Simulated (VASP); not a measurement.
Input of a VASP 6.6.1 run:

Contents of INCAR:

```
PREC = Accurate ; ENCUT = 500
EDIFF = 1E-6 ; ISMEAR = -1
SIGMA = 0.05 ; LREAL = False
LASPH = True ; NELM = 120
ALGO = Normal ; ISIF = 2
LWAVE = False ; LCHARG = False
GGA = PS ; NBANDS = 10
GGA_COMPAT = False
```

The input KPOINTS:

```
Automatic mesh
0
Gamma
  9 9 9
```

POSCAR

```
Rb
1.0
   -2.9545100000      2.9545100000      2.7308500000
    2.9545100000     -2.9545100000      2.7308500000
    2.9545100000      2.9545100000     -2.7308500000
Rb
1
Direct
    0.0000000000      0.0000000000      0.0000000000
```

Potentials or basis: VASP PAW PBE potentials, release 64 (Rb_sv).

Launch:

```sh
$ cat potpaw_PBE.64/Rb_sv/POTCAR > POTCAR
$ mpirun -np 1 vasp_std > vasp.out
```

(1) Predict the band gap on the k mesh.

(2) What does it give for the pressure?

Answers

(1) zero (an odd number of electrons rules out a gap without spin polarisation).

(2) -0.2 GPa.

Caveat: the PAW data sets were made with another functional, which shifts forces and pressure a little.

Time and hardware: the PBEsol single point behind this took 35 s (wall time) on one MPI rank of Intel Xeon 8481C. The host was shared, so the time is rough.
